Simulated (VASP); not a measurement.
Here is a VASP 6.6.1 calculation.

File INCAR:

```
  ALGO = Normal
  EDIFF = 1E-6
  ENCUT = 520
  GGA = PE
  ISIF = 2
  ISMEAR = -1
  ISYM = 0
  LASPH = True
  LCHARG = True
  LELF = True
  LREAL = Auto
  LVHAR = True
  LWAVE = False
  NBANDS = 86
  NELM = 60
  PREC = Accurate
  SIGMA = 0.0853
```

Contents of KPOINTS:

```
Automatic mesh
0
Gamma
  1 1 1
  0.25 0.25 0.25
```

The input POSCAR:

```
SiNi
1.0
    6.4002940000      0.0757740000      0.0022980000
    0.0757740000      6.4122190000      0.0415250000
    0.0022980000      0.0415250000      6.5625770000
Si Ni
10 10
Direct
    1.0076200002      0.5771124421      0.2652916522
    0.8068798702      0.9015139388      0.5244955486
    0.0091006789      0.0754011385      0.8831737981
    0.8403841401      0.5727563897      0.6916394411
    0.5101629204      0.7343647916      0.2974604561
    0.1794134995      0.2050166690      0.2406102649
    0.2324842191      0.6686302292      0.6757442817
    0.3566115233      0.3089087304      0.5705644401
    0.6580687215      0.2983423255      0.0809915210
    0.5739776679      0.8302953356     -0.0925252404
    0.2113225293      0.7937943017     -0.0031705422
    0.1611930306      0.8943697733      0.4448381899
    0.6958275586      0.4882093526      0.4192673236
    0.6939315494      1.1449512451      0.7286912207
    0.8364555665      0.9381388014      0.1570612598
    1.0379395886      0.2780090017      0.5485746668
    0.3798282619      0.1129666702      0.9536632048
    0.5293466274      0.1026350036      0.3485169992
    0.5314866862      0.4615608008      0.8175121345
    0.1243761056      0.4340961409     -0.0547621245
```

Potentials or basis: VASP PAW PBE potentials, release 64 (Si, Ni).

Run with:

```console
$ cat potpaw_PBE.64/Si/POTCAR potpaw_PBE.64/Ni/POTCAR > POTCAR
$ mpirun -np 1 vasp_std > vasp.out
```

Question: What does it give for the largest force?

Answer: 2.851 eV/Å.

Question: Predict the pressure.

Answer: -2.4 GPa.

Forces on the atoms (eV/Å):
```
Si   0.209  0.462 -0.529
Si   0.654  0.355 -0.589
Si   0.672  0.664 -0.279
Si   0.997 -0.417  2.560
Si  -1.373  1.755 -1.118
Si   0.349 -0.449 -1.075
Si  -0.030 -0.789  1.134
Si   2.448 -0.802  0.761
Si   0.861 -0.523  1.285
Si   0.463 -0.603  0.192
Ni  -0.388 -0.408  1.125
Ni  -0.071  0.487 -1.822
Ni  -0.710 -2.546 -1.068
Ni  -0.074 -0.321 -0.167
Ni   0.264  0.065  0.286
Ni  -2.136  0.316  0.392
Ni  -0.607  1.322 -0.198
Ni  -0.299 -0.417 -0.274
Ni  -0.849  2.541 -0.243
Ni  -0.379 -0.692 -0.373
```

Caveat: the k points lie up to 0.98 Å⁻¹ apart. Spin polarisation is off, so any magnetic state and its effect on volume and gap are missing.

Run time: the PBE single point behind this (20 atoms in its input) took 3 min (wall time) on one MPI rank of AMD EPYC 7R43 (Zen 3). The host was shared, so the time is rough.
